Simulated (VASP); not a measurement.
# Si2Sb (P4/mbm) in VASP: further runs, part 2 of 2

VASP 6.6.1. Earlier steps stand in the parts before.

## (3) Relaxation of cell and atoms, PBE

This run uses another cell than the first one, of 18.97 Å³/atom.

Input file INCAR:

```
SYSTEM = Si2Sb
PREC     = Accurate       ! precision mode
ENCUT    = 500            ! plane-wave cutoff, eV
EDIFF    = 1E-7           ! SCF threshold, eV
ISMEAR   = 0              ! smearing method
SIGMA    = 0.1            ! smearing width, eV
LREAL    = .FALSE.        ! projectors in reciprocal space
LASPH    = .TRUE.         ! aspherical terms in the spheres
NELM     = 120            ! most SCF steps
ALGO     = Normal         ! electronic algorithm
ISIF     = 3              ! what is computed and relaxed
LWAVE    = .FALSE.        ! write WAVECAR
LCHARG   = .FALSE.        ! write CHGCAR
GGA      = PE             ! functional
IBRION   = 2              ! ionic algorithm
NSW      = 90             ! ionic steps
EDIFFG   = -0.04          ! ionic threshold
GGA_COMPAT= .FALSE.      
NELMIN   = 4
```

Input file KPOINTS:

```
regular mesh
0
G
  4 4 8
  0 0 0
```

Input file POSCAR:

```
Si2Sb
1.0
    6.7711240100      0.0000000000      0.0000000000
    0.0000000000      6.7711240100      0.0000000000
    0.0000000000      0.0000000000      2.4828661800
Si Sb
4 2
Direct
    0.1767953900      0.3232046100      0.0000000000
    0.3232046100      0.8232046100      0.0000000000
    0.8232046100      0.6767953900      0.0000000000
    0.6767953900      0.1767953900      0.0000000000
    0.0000000000      0.0000000000      0.0000000000
    0.5000000000      0.5000000000      0.0000000000
```

Potentials or basis: VASP PAW PBE potentials, release 64 (Si, Sb).

Command:

```sh
> cat potpaw_PBE.64/Si/POTCAR potpaw_PBE.64/Sb/POTCAR > POTCAR
> mpirun -np 1 vasp_std > vasp.out
```

OUTCAR:

```text
SYSTEM = Si2Sb
   PREC = Accurate
   ENCUT = 500
   EDIFF = 1E-7
   ISMEAR = 0
   LREAL = .FALSE.
   LASPH = .TRUE.
   NELM = 120
   ISIF = 3
   GGA = PE
   IBRION = 2
   NSW = 90
   EDIFFG = -0.04
   NELMIN = 4

 ion  position               nearest neighbor table
   1  0.177  0.323  0.000-   5 2.49   6 2.49
   2  0.323  0.823  0.000-   5 2.49   6 2.49
   3  0.823  0.677  0.000-   5 2.49   6 2.49
   4  0.677  0.177  0.000-   5 2.49   6 2.49
   5  0.000  0.000  0.000-   1 2.49   2 2.49   3 2.49   4 2.49
   6  0.500  0.500  0.000-   1 2.49   2 2.49   3 2.49   4 2.49

  LATTYP: Found a simple tetragonal cell.
 ALAT       =     6.7711240100
 C/A-ratio  =     0.3666844938

  Lattice vectors:

 A1 = (   6.7711240100,   0.0000000000,   0.0000000000)
 A2 = (   0.0000000000,   6.7711240100,   0.0000000000)
 A3 = (   0.0000000000,   0.0000000000,   2.4828661800)

Analysis of symmetry for initial positions (statically):
=====================================================================
 Subroutine PRICEL returns:
 Original cell was already a primitive cell.

 Routine SETGRP: Setting up the symmetry group for a
 simple tetragonal supercell.

 Subroutine GETGRP returns: Found 16 space group operations
 (whereof  8 operations were pure point group operations)
 out of a pool of 16 trial point group operations.

The static configuration has the point symmetry C_4h.
 The point group associated with its full space group is D_4h.

Analysis of symmetry for dynamics (positions and initial velocities):
=====================================================================
 Subroutine PRICEL returns:
 Original cell was already a primitive cell.

 Routine SETGRP: Setting up the symmetry group for a
 simple tetragonal supercell.

 Subroutine GETGRP returns: Found 16 space group operations
 (whereof  8 operations were pure point group operations)
 out of a pool of 16 trial point group operations.

The dynamic configuration has the point symmetry C_4h.
 The point group associated with its full space group is D_4h.

 Subroutine INISYM returns: Found 16 space group operations
 (whereof  8 operations are pure point group operations),
 and found     1 'primitive' translations
[... 109 lines left out ...]
   ISIF   =      3    stress and relaxation
   ISYM   =      2    0-nonsym 1-usesym 2-fastsym
   POTIM  = 0.5000    time-step for ionic-motion
   TEBEG  =    0.0;   TEEND  =   0.0 temperature during run
   PSTRESS=    0.0 pullay stress
   NELECT =      26.0000    total number of electrons
   NUPDOWN=      -1.0000    fix difference up-down
   EMIN   =  10.00;   EMAX   =-10.00  energy-range for DOS
   EFERMI =   0.00;   METHOD = LEGACY
   ISMEAR =     0;   SIGMA  =   0.10  broadening in eV -4-tet -1-fermi 0-gaus
   EFERMI_NEDOS =   21; number of points for ismear=-14 and -15
   IALGO  =     38    algorithm
   IMIX   =      4    mixing-type and parameters
     AMIX     =   0.40;   BMIX     =  1.00
     AMIX_MAG =   1.60;   BMIX_MAG =  1.00
  volume/ion in A,a.u.               =      18.97       128.03
  Fermi-wavevector in a.u.,A,eV,Ry     =   1.000709  1.891065 13.625117  1.001418
  Thomas-Fermi vector in A             =   2.133083
   LORBIT       =      0    0 simple, 1 ext, 2 COOP (PROOUT), +10 PAW based schemes
   GGA     = PE    functional components
   LHFCALC =     F    Hartree Fock is set to
   AEXX    =    0.0000 exact exchange contribution
   IVDW    =     0    specifies the selected vdW correction
   LEPSILON=     F    determine dielectric tensor
   LRPA    =     F    only Hartree local field effects (RPA)
 conjugate gradient relaxation of ions
 non-spin polarized calculation
 Gauss-broadening in eV      SIGMA  =   0.10
  energy-cutoff  :      500.00
  volume of cell :      113.83
 maximum number of plane-waves:      2932
 NGX is ok and might be reduce to    50

--------------------------------------- Ionic step        1  -------------------------------------------

 number of electron      25.9999997 magnetization

 Free energy of the ion-electron system (eV)
  ---------------------------------------------------
  ext. energy  EPLUGINS =         0.00000000
  ---------------------------------------------------
  free energy    TOTEN  =       -21.85599997 eV

  energy without entropy =      -21.84631177  energy(sigma->0) =      -21.85115587

 E-fermi :   8.9829     XC(G=0): -10.4386

 val. band max:        8.9823320757   @ k =   0.2500   0.2500   0.2500
 cond. band min:       9.0777334404   @ k =   0.2500   0.2500   0.5000
 fundamental gap:      0.0954013647
 Fermi energy:         8.9829236682
[... 1082 lines left out ...]
  FREE ENERGIE OF THE ION-ELECTRON SYSTEM (eV)
  ---------------------------------------------------
  free  energy   TOTEN  =       -24.7484040787 eV

  energy  without entropy=      -24.7324437134  energy(sigma->0) =      -24.74042390

[... ionic steps 4 to 16 ...]

--------------------------------------- Ionic step       17  -------------------------------------------

 number of electron      26.0000001 magnetization

------------------------ aborting loop because EDIFF is reached ----------------------------------------
[... 75 lines left out ...]
--------------------------------------- Ionic step       19  -------------------------------------------

 number of electron      26.0000001 magnetization

 Free energy of the ion-electron system (eV)
  ---------------------------------------------------
  ext. energy  EPLUGINS =         0.00000000
  ---------------------------------------------------
  free energy    TOTEN  =       -26.88183959 eV

  energy without entropy =      -26.86834919  energy(sigma->0) =      -26.87509439

 E-fermi :   6.7727     XC(G=0):  -9.7170

 val. band max:        6.7166287602   @ k =   0.2500   0.2500   0.2500
 cond. band min:       6.7821789929   @ k =   0.2500   0.2500   0.1250
 fundamental gap:      0.0655502327
 Fermi energy:         6.7727156741
[... 513 lines left out ...]
  FREE ENERGIE OF THE ION-ELECTRON SYSTEM (eV)
  ---------------------------------------------------
  free  energy   TOTEN  =       -26.8818395884 eV

  energy  without entropy=      -26.8683491920  energy(sigma->0) =      -26.87509439

 reached required accuracy - stopping structural energy minimisation
```

It took 11 min on 1 thread of AMD EPYC 7R13 (Zen 3), shared host; peak memory 0.2 GiB.

What came out:

```yaml
Free_energy: -26.8818 eV
Relaxed_volume: 22.74 Å³/atom
Relaxed_cell: a = 6.988 Å, b = 6.988 Å, c = 2.794 Å, α = 90.00°, β = 90.00°, γ = 90.00°
Space_group_after_relaxing_to_0.1_Å: P4/mbm (No. 127)
Energy_gained_by_relaxing: 837.6 meV/atom
Ionic_steps: 19
Pressure_after_relaxing: 0.1 GPa
Largest_force_after_relaxing: 0.005 eV/Å
Band_gap_on_the_k_mesh: zero (bands 13 and 14 overlap by 4.08 eV)
```

Forces in eV/Å, atoms in the order of the input:
```
Si  -0.003  0.003  0.000
Si   0.003  0.003  0.000
Si   0.003 -0.003  0.000
Si  -0.003 -0.003  0.000
Sb   0.000  0.000  0.000
Sb   0.000  0.000  0.000
```

Stress tensor (GPa, compression positive):
```
0.11 0.00 0.00
0.00 0.11 0.00
0.00 0.00 0.01
```

Step by step:
| step | energy change (eV) | largest force (eV/Å) | pressure (GPa) | volume (Å³) |
| --- | --- | --- | --- | --- |
| 1 | 0.0000 | 1.5289 | 29.77 | 113.83 |
| 2 | -2.1217 | 0.3111 | -6.63 | 181.94 |
| 3 | -2.8924 | 0.6344 | -0.36 | 150.55 |
| 4 | -2.8923 | 0.6214 | -0.64 | 151.36 |
| 5 | -2.9712 | 0.6812 | -0.65 | 150.41 |
| 6 | -3.2641 | 1.0059 | -0.69 | 147.56 |
| 7 | -4.1431 | 1.3422 | -1.11 | 141.93 |
| 8 | -4.2069 | 3.2310 | 6.81 | 130.89 |
| 9 | -4.5685 | 1.2244 | -0.73 | 138.93 |
| 10 | -4.9602 | 0.2942 | 0.88 | 134.89 |
| 11 | -4.9616 | 0.0302 | 1.32 | 134.35 |
| 12 | -4.7876 | 0.2993 | -3.93 | 147.23 |
| 13 | -5.0115 | 0.0852 | -0.88 | 138.49 |
| 14 | -4.9584 | 0.0091 | 2.16 | 133.07 |
| 15 | -5.0251 | 0.0712 | -0.05 | 136.61 |
| 16 | -5.0252 | 0.0711 | -0.02 | 136.56 |
| 17 | -5.0252 | 0.0711 | 0.00 | 136.52 |
| 18 | -5.0248 | 0.0806 | 0.19 | 136.34 |
| 19 | -5.0258 | 0.0045 | 0.08 | 136.44 |

Final structure:
```
Si Sb
1.0
     6.98849    0.00000    0.00000
     0.00000    6.98849    0.00000
     0.00000    0.00000    2.79364
Si Sb
4 2
Direct
  0.12041 0.37959 0.00000
  0.37959 0.87959 0.00000
  0.87959 0.62041 0.00000
  0.62041 0.12041 0.00000
  0.00000 0.00000 0.00000
  0.50000 0.50000 0.00000
```

Caveat: the volume moved by over 15 % at a fixed basis, so the end points are rough; spin-orbit coupling is left out, which moves the levels of the heavy elements.

The gap in the log of VASP goes by the Fermi energy; the results here count the filled bands.